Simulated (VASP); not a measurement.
Here is a VASP 6.6.1 calculation.

File INCAR:

```
PREC = Accurate ; ENCUT = 400
EDIFF = 1E-6 ; ISMEAR = 0
SIGMA = 0.02 ; LREAL = F
LASPH = T ; NELM = 120
ALGO = Normal ; ISIF = 2
LWAVE = F ; LCHARG = T
LDIPOL = T ; IDIPOL = 3
DIPOL = 0.5 0.5 0.501 ; GGA = PE
IVDW = 12 ; LELF = T
LVHAR = T ; LVACPOTAV = T
NBANDS = 13 ; GGA_COMPAT = F
NELMDL = -8
```

The input KPOINTS:

```
regular mesh
0
Gamma
  9 9 1
```

The input POSCAR:

```
AlPH2
1.0
    3.9064435105      0.0000000000      0.0000000000
   -1.9532217553      3.3830793186      0.0000000000
    0.0000000000      0.0000000000     32.0000000000
Al P H
1 1 2
Direct
    0.3333333333      0.6666666667      0.5121913007
    0.6666666667      0.3333333333      0.4874453354
    0.3333333333      0.6666666667      0.5617460076
    0.6666666667      0.3333333333      0.4429923563
```

Potentials or basis: VASP PAW PBE potentials, release 64 (Al, P, H).

The run is started by

```console
$ cat potpaw_PBE.64/Al/POTCAR potpaw_PBE.64/P/POTCAR potpaw_PBE.64/H/POTCAR > POTCAR
$ mpirun -np 1 vasp_std > vasp.out
```

Question: Predict the dispersion energy per atom.

Answer: -0.087 eV.

Question: Estimate the largest force.

Answer: 0.021 eV/Å.

Forces on the atoms (eV/Å):
```
Al   0.000  0.000 -0.009
P    0.000  0.000 -0.020
H    0.000  0.000  0.007
H    0.000  0.000  0.021
```

Run time: the PBE+D3(BJ) single point behind this (4 atoms in its input) needed 2.7 min on one MPI rank of AMD EPYC 7R43 (Zen 3). The host was shared, so the time is rough.
